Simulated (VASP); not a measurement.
# Si3B (P-62m) in VASP: relaxation of cell and atoms with PBE

Aim: the relaxation of cell and atoms of Si3B with PBE.

Program: VASP 6.6.1. These are calculated values, not measurements. Logs are shortened: lines on timing, memory, paths and dates and some standing lists are left out, and cuts for length are marked.

## (1) The cell of the first run

Symmetry: P-62m, No. 189, hexagonal system. The conventional cell has a = 4.829 Å, b = 4.829 Å, c = 3.234 Å, α = 90.00°, β = 90.00°, γ = 120.00°. Within 3.0 Å of Si (site symmetry m2m) lie 2 B at 2.30 to 2.53 Å and 4 Si at 2.42 Å. Within 3.0 Å of B (site symmetry -62m) lie 6 Si at 2.30 to 2.53 Å.

The cell was generated, and may not be a known phase.

## (2) Relaxation of cell and atoms, PBE

File INCAR:

```
SYSTEM = Si3B
ALGO = Normal
EDIFF = 1E-7
EDIFFG = -0.08
ENCUT = 500
GGA = PE
GGA_COMPAT = .FALSE.
IBRION = 2
ISIF = 3
ISMEAR = 0
LASPH = .TRUE.
LCHARG = .FALSE.
LREAL = .FALSE.
LWAVE = .FALSE.
NELM = 120
NELMIN = 4
NSW = 36
PREC = Accurate
SIGMA = 0.2
```

File KPOINTS:

```
k-points
0
G
  5 5 6
  0 0 0
```

File POSCAR:

```
Si3B
1.0
    4.8290600600      0.0000000000      0.0000000000
   -2.4145300300      4.1820886900      0.0000000000
    0.0000000000      0.0000000000      3.2341413800
Si B
3 1
Direct
    0.4753772200      0.0000000000      0.0000000000
    0.0000000000      0.4753772200      0.0000000000
    0.5246227800      0.5246227800      0.0000000000
    0.0000000000      0.0000000000      0.0000000000
```

Potentials or basis: VASP PAW PBE potentials, release 64 (Si, B).

Started as:

```console
cat potpaw_PBE.64/Si/POTCAR potpaw_PBE.64/B/POTCAR > POTCAR
mpirun -np 1 vasp_std > vasp.out
```

OUTCAR:

```text
SYSTEM = Si3B
   EDIFF = 1E-7
   EDIFFG = -0.08
   ENCUT = 500
   GGA = PE
   IBRION = 2
   ISIF = 3
   ISMEAR = 0
   LASPH = .TRUE.
   LREAL = .FALSE.
   NELM = 120
   NELMIN = 4
   NSW = 36
   PREC = Accurate

 ion  position               nearest neighbor table
   1  0.475  0.000  0.000-   4 2.30   3 2.42   2 2.42   3 2.42   2 2.42   4 2.53
   2  0.000  0.475  0.000-   4 2.30   3 2.42   3 2.42   1 2.42   1 2.42   4 2.53
   3  0.525  0.525  0.000-   4 2.30   2 2.42   2 2.42   1 2.42   1 2.42   4 2.53
   4  0.000  0.000  0.000-   1 2.30   2 2.30   3 2.30   1 2.53   2 2.53   3 2.53

  LATTYP: Found a hexagonal cell.
 ALAT       =     4.8290600600
 C/A-ratio  =     0.6697248201

  Lattice vectors:

 A1 = (   4.8290600600,   0.0000000000,   0.0000000000)
 A2 = (  -2.4145300300,   4.1820886900,   0.0000000000)
 A3 = (   0.0000000000,   0.0000000000,   3.2341413800)

Analysis of symmetry for initial positions (statically):
=====================================================================
 Subroutine PRICEL returns:
 Original cell was already a primitive cell.

 Routine SETGRP: Setting up the symmetry group for a
 hexagonal supercell.

 Subroutine GETGRP returns: Found 12 space group operations
 (whereof 12 operations were pure point group operations)
 out of a pool of 24 trial point group operations.

The static configuration has the point symmetry D_3h.

Analysis of symmetry for dynamics (positions and initial velocities):
=====================================================================
 Subroutine PRICEL returns:
 Original cell was already a primitive cell.

 Routine SETGRP: Setting up the symmetry group for a
 hexagonal supercell.

 Subroutine GETGRP returns: Found 12 space group operations
 (whereof 12 operations were pure point group operations)
 out of a pool of 24 trial point group operations.

The dynamic configuration has the point symmetry D_3h.

 Subroutine INISYM returns: Found 12 space group operations
 (whereof 12 operations are pure point group operations),
 and found     1 'primitive' translations

----------------------------------------------------------------------------------------

                                     Primitive cell

  volume of cell :      65.3153

  direct lattice vectors                    reciprocal lattice vectors
     4.829060060  0.000000000  0.000000000     0.207079636  0.119557484  0.000000000
    -2.414530030  4.182088690  0.000000000     0.000000000  0.239114967  0.000000000
     0.000000000  0.000000000  3.234141380     0.000000000  0.000000000  0.309201078

  length of vectors
     4.829060060  4.829060061  3.234141380     0.239114967  0.239114967  0.309201078

  position of ions in fractional coordinates (direct lattice)
     0.475377220  0.000000000  0.000000000
     0.000000000  0.475377220  0.000000000
     0.524622780  0.524622780  0.000000000
     0.000000000  0.000000000  0.000000000

  ion indices of the primitive-cell ions
   primitive index   ion index
                 1           1
                 2           2
                 3           3
                 4           4

----------------------------------------------------------------------------------------

 KPOINTS: k-points

Automatic generation of k-mesh.
 Grid dimensions read from file:
 generate k-points for:    5    5    6

 Generating k-lattice:

  Cartesian coordinates                     Fractional coordinates (reciprocal lattice)
     0.041415927  0.023911497  0.000000000     0.200000000  0.000000000  0.000000000
     0.000000000  0.047822993  0.000000000     0.000000000  0.200000000  0.000000000
     0.000000000  0.000000000  0.051533513     0.000000000  0.000000000  0.166666667

  Length of vectors
     0.047822993  0.047822993  0.051533513

  Shift w.r.t. Gamma in fractional coordinates (k-lattice)
     0.000000000  0.000000000  0.000000000

 Subroutine IBZKPT returns following result:
 ===========================================

 Found     20 irreducible k-points:

 Following reciprocal coordinates:
            Coordinates               Weight
  0.000000  0.000000  0.000000      1.000000
  0.200000  0.000000  0.000000      6.000000
  0.400000  0.000000  0.000000      6.000000
  0.200000  0.200000  0.000000      6.000000
  0.400000  0.200000  0.000000      6.000000
  0.000000  0.000000  0.166667      2.000000
[... 12 lines left out ...]
  0.200000  0.200000  0.500000      6.000000
  0.400000  0.200000  0.500000      6.000000
   k-points           NKPTS =     20   k-points in BZ     NKDIM =     20   number of bands    NBANDS=     11
   number of dos      NEDOS =    301   number of ions     NIONS =      4
   total plane-waves  NPLWV =  31104
   dimension x,y,z NGX =    36 NGY =   36 NGZ =   24
   dimension x,y,z NGXF=    72 NGYF=   72 NGZF=   48
   ions per type =               3   1
   NGX,Y,Z   is equivalent  to a cutoff of  12.39, 12.39, 12.34 a.u.
   NGXF,Y,Z  is equivalent  to a cutoff of  24.79, 24.79, 24.67 a.u.
 SYSTEM =  Si3B
   PREC   = accura    normal or accurate (medium, high low for compatibility)
   ISTART =      0    job   : 0-new  1-cont  2-samecut
   ICHARG =      2    charge: 1-file 2-atom 10-const
   ISPIN  =      1    spin polarized calculation?
   LNONCOLLINEAR =      F non collinear calculations
   LSORBIT =      F    spin-orbit coupling
   LASPH  =      T    aspherical Exc in radial PAW
   ENCUT  =  500.0 eV  36.75 Ry    6.06 a.u.   8.80  8.80  5.90*2*pi/ulx,y,z
   NELM   =    120;   NELMIN=  4; NELMDL= -5     # of ELM steps
   EDIFF  = 0.1E-06   stopping-criterion for ELM
   LREAL  =      F    real-space projection
   EDIFFG = -.8E-01   stopping-criterion for IOM
   NSW    =     36    number of steps for IOM
   IBRION =      2    ionic relax: 0-MD 1-quasi-New 2-CG
   NFREE  =      1    steps in history (QN), initial steepest desc. (CG)
   ISIF   =      3    stress and relaxation
   ISYM   =      2    0-nonsym 1-usesym 2-fastsym
   POTIM  = 0.5000    time-step for ionic-motion
   TEBEG  =    0.0;   TEEND  =   0.0 temperature during run
   PSTRESS=    0.0 pullay stress
   NELECT =      15.0000    total number of electrons
   NUPDOWN=      -1.0000    fix difference up-down
   EMIN   =  10.00;   EMAX   =-10.00  energy-range for DOS
   EFERMI =   0.00;   METHOD = LEGACY
   ISMEAR =     0;   SIGMA  =   0.20  broadening in eV -4-tet -1-fermi 0-gaus
   EFERMI_NEDOS =   21; number of points for ismear=-14 and -15
   IALGO  =     38    algorithm
   IMIX   =      4    mixing-type and parameters
     AMIX     =   0.40;   BMIX     =  1.00
     AMIX_MAG =   1.60;   BMIX_MAG =  1.00
  volume/ion in A,a.u.               =      16.33       110.19
  Fermi-wavevector in a.u.,A,eV,Ry     =   1.002537  1.894520 13.674943  1.005080
  Thomas-Fermi vector in A             =   2.135030
   LORBIT       =      0    0 simple, 1 ext, 2 COOP (PROOUT), +10 PAW based schemes
   GGA     = PE    functional components
   LHFCALC =     F    Hartree Fock is set to
   AEXX    =    0.0000 exact exchange contribution
   IVDW    =     0    specifies the selected vdW correction
   LEPSILON=     F    determine dielectric tensor
   LRPA    =     F    only Hartree local field effects (RPA)
 conjugate gradient relaxation of ions
 non-spin polarized calculation
 Gauss-broadening in eV      SIGMA  =   0.20
  energy-cutoff  :      500.00
  volume of cell :       65.32
 maximum number of plane-waves:      1674
 NGX is ok and might be reduce to    36

--------------------------------------- Ionic step        1  -------------------------------------------

 number of electron      15.0000000 magnetization

 Free energy of the ion-electron system (eV)
  ---------------------------------------------------
  ext. energy  EPLUGINS =         0.00000000
  ---------------------------------------------------
  free energy    TOTEN  =       -18.50004833 eV

  energy without entropy =      -18.45577398  energy(sigma->0) =      -18.47791115

------------------------ aborting loop because EDIFF is reached ----------------------------------------

  FORCE on cell =-STRESS in cart. coord.  units (eV):
  Direction    XX          YY          ZZ          XY          YZ          ZX
  --------------------------------------------------------------------------------------
  -------------------------------------------------------------------------------------
  Total       -1.1470739     -1.1470739     -4.8644756     -0.0000000     -0.0000000      0.0000000
  in kB      -28.1376050    -28.1376050   -119.3250894     -0.0000000     -0.0000000      0.0000000
  external PRESSURE =     -58.5334331 kB  Pullay stress =       0.0000000 kB
[... 95 lines left out ...]
  FREE ENERGIE OF THE ION-ELECTRON SYSTEM (eV)
  ---------------------------------------------------
  free  energy   TOTEN  =       -19.3879039189 eV

  energy  without entropy=      -19.3653114029  energy(sigma->0) =      -19.37660766

 E-fermi :  10.5795     XC(G=0): -11.6614

 val. band max:       10.5271143861   @ k =   0.4000   0.2000   0.5000
 cond. band min:      10.6336683753   @ k =   0.4000   0.2000   0.5000
 fundamental gap:      0.1065539892
 Fermi energy:        10.5794599653

 k-point     1 :       0.0000    0.0000    0.0000
  band No.  band energies     occupation
      1      -4.7693      2.00000
      2       2.9293      2.00000
      3       3.1009      2.00000
      4       3.1009      2.00000
      5       4.0168      2.00000
      6       4.0168      2.00000
      7       4.0382      2.00000
      8      16.8792      0.00000
      9      16.8792      0.00000
     10      17.3799      0.00000
     11      17.5670      0.00000
[... 253 lines left out ...]
 k-point    20 :       0.4000    0.2000    0.5000
  band No.  band energies     occupation
      1       2.5264      2.00000
      2       2.8601      2.00000
      3       4.2746      2.00000
      4       4.4836      2.00000
      5       4.8285      2.00000
      6       6.2970      2.00000
      7       8.4106      2.00000
      8      10.5271      1.28872
      9      10.6337      0.70149
     10      13.8148      0.00000
     11      14.7377      0.00000

[... ionic steps 4 to 20 ...]

--------------------------------------- Ionic step       21  -------------------------------------------

 number of electron      15.0000000 magnetization

------------------------ aborting loop because EDIFF is reached ----------------------------------------
[... 71 lines left out ...]
--------------------------------------- Ionic step       23  -------------------------------------------

 number of electron      15.0000001 magnetization

 Free energy of the ion-electron system (eV)
  ---------------------------------------------------
  ext. energy  EPLUGINS =         0.00000000
  ---------------------------------------------------
  free energy    TOTEN  =       -20.71382728 eV

  energy without entropy =      -20.69549937  energy(sigma->0) =      -20.70466333

 E-fermi :   8.2871     XC(G=0): -10.9336

 val. band max:        8.1591339381   @ k =   0.4000   0.0000   0.1667
 cond. band min:       8.3013792504   @ k =   0.2000   0.2000   0.5000
 fundamental gap:      0.1422453123
 Fermi energy:         8.2871491131

 k-point     1 :       0.0000    0.0000    0.0000
  band No.  band energies     occupation
      1      -5.3443      2.00000
      2       0.8708      2.00000
      3       0.8708      2.00000
      4       1.8420      2.00000
      5       2.4188      2.00000
      6       2.8421      2.00000
      7       2.8422      2.00000
      8      13.4647      0.00000
      9      13.4647      0.00000
     10      14.5476      0.00000
     11      15.0595      0.00000
[... 295 lines left out ...]
  FREE ENERGIE OF THE ION-ELECTRON SYSTEM (eV)
  ---------------------------------------------------
  free  energy   TOTEN  =       -20.7138272792 eV

  energy  without entropy=      -20.6954993712  energy(sigma->0) =      -20.70466333

 reached required accuracy - stopping structural energy minimisation
```

Wall time 2 min (1 thread of Intel Xeon 8481C, shared host); peak memory 0.18 GiB.

What came out:

| Item | Value |
| --- | --- |
| Free energy | -20.7138 eV |
| Relaxed volume | 13.57 Å³/atom |
| Relaxed cell | a = 5.028 Å, b = 5.028 Å, c = 2.479 Å, α = 90.00°, β = 90.00°, γ = 120.00° |
| Space group after relaxing (to 0.1 Å) | P-62m (No. 189) |
| Energy gained by relaxing | 553.4 meV/atom |
| Ionic steps | 23 |
| Pressure after relaxing | -0.4 GPa |
| Largest force after relaxing | 0.009 eV/Å |

Forces in eV/Å, atoms in the order of the input:
```
Si   0.009  0.000  0.000
Si  -0.004  0.008  0.000
Si  -0.004 -0.008  0.000
B    0.000  0.000  0.000
```

The path:
```
step  energy change (eV)  largest force (eV/Å)  pressure (GPa)  volume (Å³)
   1              0.0000                0.6425           -5.85        65.32
   2             -0.3868                0.7514           -2.90        59.79
   3             -0.8879                0.4282           30.92        44.61
   4             -0.9159                0.7033            7.94        51.40
   5             -0.9900                0.6371           14.30        49.06
   6             -1.0850                0.6188           15.82        48.46
   7             -1.3087                0.5422           20.85        46.65
   8             -1.0495                0.2520           38.43        42.94
   9             -1.3934                0.4868           23.75        45.64
  10             -1.3965                0.4372           26.55        44.99
  11             -1.5732                0.4628           22.50        45.78
  12             -1.8453                0.5299           12.86        48.17
  13             -1.8614                0.5404           10.66        48.85
  14             -1.9585                0.5672            7.48        49.82
  15             -2.0816                0.6342           -0.49        52.76
  16             -2.0820                0.6374           -0.78        52.90
  17             -2.0978                0.6106           -0.64        52.92
  18             -2.1405                0.5096           -0.18        52.98
  19             -2.1972                0.2121            1.06        53.10
  20             -2.1235                0.8001            5.03        53.34
  21             -2.2057                0.0460            1.73        53.15
  22             -2.2061                0.0036            1.92        53.16
  23             -2.2138                0.0089           -0.38        54.28
```

Final structure:
```
Si B
1.0
     5.02782    0.00000    0.00000
    -2.51391    4.35422    0.00000
     0.00000    0.00000    2.47943
Si B
3 1
Direct
  0.40891 0.00000 0.00000
  0.00000 0.40891 0.00000
  0.59109 0.59109 0.00000
  0.00000 0.00000 0.00000
```

Levels at points of the mesh, in eV from the Fermi level:
| k point | band 3 | band 4 | band 5 | band 6 | band 7 | band 8 | band 9 | band 10 | band 11 |
| --- | --- | --- | --- | --- | --- | --- | --- | --- | --- |
| (0.00, 0.00, 0.00) | -7.42 | -6.45 | -5.87 | -5.45 | -5.44 | 5.18 | 5.18 | 6.26 | 6.77 |
| (0.00, 0.00, 0.50) | -3.11 | -3.11 | -2.32 | -2.08 | -1.70 | -1.70 | -0.76 | -0.76 | -0.68 |

Caveat: the volume moved by over 15 % at a fixed basis, so the end points are rough; the highest band is partly filled, so the run has too few bands.
